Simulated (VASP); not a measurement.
# Pd (Fm-3m) in VASP: single point with PBEsol

Aim: the single point of Pd with PBEsol.

Everything below comes from runs of VASP 6.6.1. Logs are shortened: lines on timing, memory, paths and dates and some standing lists are left out, and cuts for length are marked.

## (1) The cell of the first run

Symmetry: Fm-3m, No. 225, cubic system. The conventional cell has a = 3.875 Å, b = 3.875 Å, c = 3.875 Å, α = 90.00°, β = 90.00°, γ = 90.00°. Pd (site symmetry m-3m) has 12 Pd at 2.74 Å within 3.6 Å.

## (2) Single point, PBEsol

Contents of INCAR:

```
SYSTEM = Pd
PREC = Accurate ; ENCUT = 500
EDIFF = 1E-6 ; ISMEAR = 0
SIGMA = 0.1 ; LREAL = .False.
LASPH = .True. ; NELM = 120
ALGO = Normal ; ISIF = 2
LWAVE = .False. ; LCHARG = .True.
GGA = PS ; LELF = .True.
LVHAR = .True. ; NBANDS = 11
GGA_COMPAT = .False.
```

Contents of KPOINTS:

```
regular mesh
0
Gamma
  18 18 18
  0 0 0
```

Contents of POSCAR:

```
Pd
1.0
    0.0000000000      1.9374199995      1.9374199995
    1.9374199995      0.0000000000      1.9374199995
    1.9374199995      1.9374199995      0.0000000000
Pd
1
Direct
    0.0000000000      0.0000000000      0.0000000000
```

Potentials or basis: VASP PAW PBE potentials, release 64 (Pd).

Launch:

```
$ cat potpaw_PBE.64/Pd/POTCAR > POTCAR
$ mpirun -np 1 vasp_std > vasp.out
```

OUTCAR:

```text
SYSTEM = Pd
   PREC = Accurate
   ENCUT = 500
   EDIFF = 1E-6
   ISMEAR = 0
   LREAL = .False.
   LASPH = .True.
   NELM = 120
   ISIF = 2
   GGA = PS

 ion  position               nearest neighbor table
   1  0.000  0.000  0.000-

  LATTYP: Found a face centered cubic cell.
 ALAT       =     3.8748399990

  Lattice vectors:

 A1 = (   0.0000000000,   1.9374199995,   1.9374199995)
 A2 = (   1.9374199995,   0.0000000000,   1.9374199995)
 A3 = (   1.9374199995,   1.9374199995,   0.0000000000)

Analysis of symmetry for initial positions (statically):
=====================================================================
 Subroutine PRICEL returns:
 Original cell was already a primitive cell.

 Routine SETGRP: Setting up the symmetry group for a
 face centered cubic supercell.

 Subroutine GETGRP returns: Found 48 space group operations
 (whereof 48 operations were pure point group operations)
 out of a pool of 48 trial point group operations.

The static configuration has the point symmetry O_h .

Analysis of symmetry for dynamics (positions and initial velocities):
=====================================================================
 Subroutine PRICEL returns:
 Original cell was already a primitive cell.

 Routine SETGRP: Setting up the symmetry group for a
 face centered cubic supercell.

 Subroutine GETGRP returns: Found 48 space group operations
 (whereof 48 operations were pure point group operations)
 out of a pool of 48 trial point group operations.

The dynamic configuration has the point symmetry O_h .

 Subroutine INISYM returns: Found 48 space group operations
 (whereof 48 operations are pure point group operations),
 and found     1 'primitive' translations

----------------------------------------------------------------------------------------

                                     Primitive cell

  volume of cell :      14.5446

  direct lattice vectors                    reciprocal lattice vectors
     0.000000000  1.937420000  1.937420000    -0.258075172  0.258075172  0.258075172
     1.937420000  0.000000000  1.937420000     0.258075172 -0.258075172  0.258075172
     1.937420000  1.937420000  0.000000000     0.258075172  0.258075172 -0.258075172

  length of vectors
     2.739925639  2.739925639  2.739925639     0.446999310  0.446999310  0.446999310

  position of ions in fractional coordinates (direct lattice)
     0.000000000  0.000000000  0.000000000

  ion indices of the primitive-cell ions
   primitive index   ion index
                 1           1

----------------------------------------------------------------------------------------

 KPOINTS: regular mesh

Automatic generation of k-mesh.
 Grid dimensions read from file:
 generate k-points for:   18   18   18

 Generating k-lattice:

  Cartesian coordinates                     Fractional coordinates (reciprocal lattice)
    -0.014337510  0.014337510  0.014337510     0.055555556  0.000000000  0.000000000
     0.014337510 -0.014337510  0.014337510     0.000000000  0.055555556  0.000000000
     0.014337510  0.014337510 -0.014337510     0.000000000  0.000000000  0.055555556

  Length of vectors
     0.024833295  0.024833295  0.024833295

  Shift w.r.t. Gamma in fractional coordinates (k-lattice)
     0.000000000  0.000000000  0.000000000

 Subroutine IBZKPT returns following result:
 ===========================================

 Found    195 irreducible k-points:

 Following reciprocal coordinates:
            Coordinates               Weight
  0.000000  0.000000  0.000000      1.000000
  0.055556  0.000000  0.000000      8.000000
  0.111111  0.000000  0.000000      8.000000
  0.166667  0.000000  0.000000      8.000000
  0.222222  0.000000  0.000000      8.000000
  0.277778  0.000000  0.000000      8.000000
[... 16 lines left out ...]
 -0.277778  0.055556  0.000000     24.000000
 -0.222222  0.055556  0.000000     24.000000
 [... further k-points ...]
   k-points           NKPTS =    195   k-points in BZ     NKDIM =    195   number of bands    NBANDS=     11
   number of dos      NEDOS =    301   number of ions     NIONS =      1
   total plane-waves  NPLWV =   8000
   dimension x,y,z NGX =    20 NGY =   20 NGZ =   20
   dimension x,y,z NGXF=    40 NGYF=   40 NGZF=   40
   ions per type =               1
   NGX,Y,Z   is equivalent  to a cutoff of  12.14, 12.14, 12.14 a.u.
   NGXF,Y,Z  is equivalent  to a cutoff of  24.27, 24.27, 24.27 a.u.
 SYSTEM =  Pd
   PREC   = accura    normal or accurate (medium, high low for compatibility)
   ISTART =      0    job   : 0-new  1-cont  2-samecut
   ICHARG =      2    charge: 1-file 2-atom 10-const
   ISPIN  =      1    spin polarized calculation?
   LNONCOLLINEAR =      F non collinear calculations
   LSORBIT =      F    spin-orbit coupling
   LASPH  =      T    aspherical Exc in radial PAW
   ENCUT  =  500.0 eV  36.75 Ry    6.06 a.u.   5.00  5.00  5.00*2*pi/ulx,y,z
   NELM   =    120;   NELMIN=  2; NELMDL= -5     # of ELM steps
   EDIFF  = 0.1E-05   stopping-criterion for ELM
   LREAL  =      F    real-space projection
   EDIFFG = 0.1E-04   stopping-criterion for IOM
   NSW    =      0    number of steps for IOM
   IBRION =     -1    ionic relax: 0-MD 1-quasi-New 2-CG
   NFREE  =      0    steps in history (QN), initial steepest desc. (CG)
   ISIF   =      2    stress and relaxation
   ISYM   =      2    0-nonsym 1-usesym 2-fastsym
   POTIM  = 0.5000    time-step for ionic-motion
   TEBEG  =    0.0;   TEEND  =   0.0 temperature during run
   PSTRESS=    0.0 pullay stress
   NELECT =      10.0000    total number of electrons
   NUPDOWN=      -1.0000    fix difference up-down
   EMIN   =  10.00;   EMAX   =-10.00  energy-range for DOS
   EFERMI =   0.00;   METHOD = LEGACY
   ISMEAR =     0;   SIGMA  =   0.10  broadening in eV -4-tet -1-fermi 0-gaus
   EFERMI_NEDOS =   21; number of points for ismear=-14 and -15
   IALGO  =     38    algorithm
   IMIX   =      4    mixing-type and parameters
     AMIX     =   0.40;   BMIX     =  1.00
     AMIX_MAG =   1.60;   BMIX_MAG =  1.00
  volume/ion in A,a.u.               =      14.54        98.15
  Fermi-wavevector in a.u.,A,eV,Ry     =   1.444911  2.730486 28.405800  2.087767
  Thomas-Fermi vector in A             =   2.563152
   LORBIT       =      0    0 simple, 1 ext, 2 COOP (PROOUT), +10 PAW based schemes
   GGA     = PS    functional components
   LHFCALC =     F    Hartree Fock is set to
   AEXX    =    0.0000 exact exchange contribution
   IVDW    =     0    specifies the selected vdW correction
   LEPSILON=     F    determine dielectric tensor
   LRPA    =     F    only Hartree local field effects (RPA)
 non-spin polarized calculation
 Gauss-broadening in eV      SIGMA  =   0.10
  energy-cutoff  :      500.00
  volume of cell :       14.54
 maximum number of plane-waves:       380
   NGX =  9   NGY =  9   NGZ =  9

 number of electron      10.0000002 magnetization

 Free energy of the ion-electron system (eV)
  ---------------------------------------------------
  ext. energy  EPLUGINS =         0.00000000
  ---------------------------------------------------
  free energy    TOTEN  =        -5.96943419 eV

  energy without entropy =       -5.95793399  energy(sigma->0) =       -5.96368409

 E-fermi :   9.8625     XC(G=0): -13.4677

 val. band max:        9.8612733127   @ k =  -0.4444   0.3889   0.1111
 cond. band min:       9.8631197077   @ k =   0.5000   0.1111   0.0000
 fundamental gap:      0.0018463950
 Fermi energy:         9.8625008963

 k-point     1 :       0.0000    0.0000    0.0000
  band No.  band energies     occupation
      1       2.5095      2.00000
      2       6.9401      2.00000
      3       6.9401      2.00000
      4       6.9401      2.00000
      5       8.6111      2.00000
      6       8.6111      2.00000
      7      26.9918      0.00000
      8      31.8430      0.00000
      9      31.8430      0.00000
     10      31.8430      0.00000
     11      35.9078      0.00000

 k-point     2 :       0.0556    0.0000    0.0000
  band No.  band energies     occupation
      1       2.6234      2.00000
      2       6.8983      2.00000
      3       6.9804      2.00000
      4       6.9804      2.00000
      5       8.5912      2.00000
      6       8.5912      2.00000
      7      27.1179      0.00000
      8      31.0809      0.00000
      9      31.9772      0.00000
     10      31.9772      0.00000
     11      35.9537      0.00000

 k-point     3 :       0.1111    0.0000    0.0000
  band No.  band energies     occupation
      1       2.9526      2.00000
      2       6.7936      2.00000
      3       7.0857      2.00000
      4       7.0857      2.00000
      5       8.5494      2.00000
      6       8.5494      2.00000
      7      27.4065      0.00000
      8      29.5371      0.00000
      9      32.3589      0.00000
     10      32.3589      0.00000
     11      36.2927      0.00000

 k-point     4 :       0.1667    0.0000    0.0000
  band No.  band energies     occupation
      1       3.4498      2.00000
      2       6.6939      2.00000
      3       7.2041      2.00000
      4       7.2041      2.00000
      5       8.5421      2.00000
      6       8.5421      2.00000
      7      27.1478      0.00000
      8      28.3300      0.00000
      9      32.9171      0.00000
     10      32.9171      0.00000
     11      36.0715      0.00000
[... 239 lines left out ...]
 k-point    22 :      -0.3333    0.0556    0.0000
  band No.  band energies     occupation
      1       4.5906      2.00000
      2       7.0305      2.00000
      3       7.1162      2.00000
      4       8.0597      2.00000
      5       9.1429      2.00000
      6       9.8744      0.86618
      7      20.7568      0.00000
      8      27.1556      0.00000
      9      31.0526      0.00000
     10      33.1377      0.00000
     11      35.8821      0.00000

 k-point    23 :      -0.2778    0.0556    0.0000
  band No.  band energies     occupation
      1       4.5426      2.00000
      2       7.0840      2.00000
      3       7.2309      2.00000
      4       7.2970      2.00000
      5       8.7768      2.00000
      6       9.3949      2.00000
      7      22.7954      0.00000
      8      27.6758      0.00000
      9      31.7013      0.00000
     10      34.6291      0.00000
     11      35.0492      0.00000

 k-point    24 :      -0.2222    0.0556    0.0000
  band No.  band energies     occupation
      1       4.2488      2.00000
      2       6.6977      2.00000
      3       7.2741      2.00000
      4       7.3109      2.00000
      5       8.4819      2.00000
      6       9.0221      2.00000
      7      24.8381      0.00000
      8      28.0915      0.00000
      9      32.1565      0.00000
     10      34.4960      0.00000
     11      34.9268      0.00000

 [... further k-points ...]

------------------------ aborting loop because EDIFF is reached ----------------------------------------

  FORCE on cell =-STRESS in cart. coord.  units (eV):
  Direction    XX          YY          ZZ          XY          YZ          ZX
  --------------------------------------------------------------------------------------
  -------------------------------------------------------------------------------------
  Total       -0.0234337     -0.0234337     -0.0234337     -0.0000000      0.0000000     -0.0000000
  in kB       -2.5813727     -2.5813727     -2.5813727     -0.0000000      0.0000000     -0.0000000
  external PRESSURE =      -2.5813727 kB  Pullay stress =       0.0000000 kB

 VOLUME and BASIS-vectors are now :
 -----------------------------------------------------------------------------
  energy-cutoff  :      500.00
  volume of cell :       14.54
      direct lattice vectors                 reciprocal lattice vectors
     0.000000000  1.937420000  1.937420000    -0.258075172  0.258075172  0.258075172
     1.937420000  0.000000000  1.937420000     0.258075172 -0.258075172  0.258075172
     1.937420000  1.937420000  0.000000000     0.258075172  0.258075172 -0.258075172

 POSITION                                       TOTAL-FORCE (eV/Angst)
 -----------------------------------------------------------------------------------
      0.00000      0.00000      0.00000         0.000000     -0.000000      0.000000
 -----------------------------------------------------------------------------------
    total drift:                                0.000000      0.000000      0.000000

  FREE ENERGIE OF THE ION-ELECTRON SYSTEM (eV)
  ---------------------------------------------------
  free  energy   TOTEN  =        -5.9694341908 eV

  energy  without entropy=       -5.9579339861  energy(sigma->0) =       -5.96368409
```

Wall time 46 s (1 thread of Intel Xeon (Emerald Rapids), shared host); peak memory 0.14 GiB.

Results:

```
Free energy            : -5.9694 eV
Pressure               : -0.3 GPa
Band gap on the k mesh : zero (bands 5 and 6 overlap by 1.62 eV)
```

Caveat: the PAW data sets were made with another functional, which shifts forces and pressure a little.
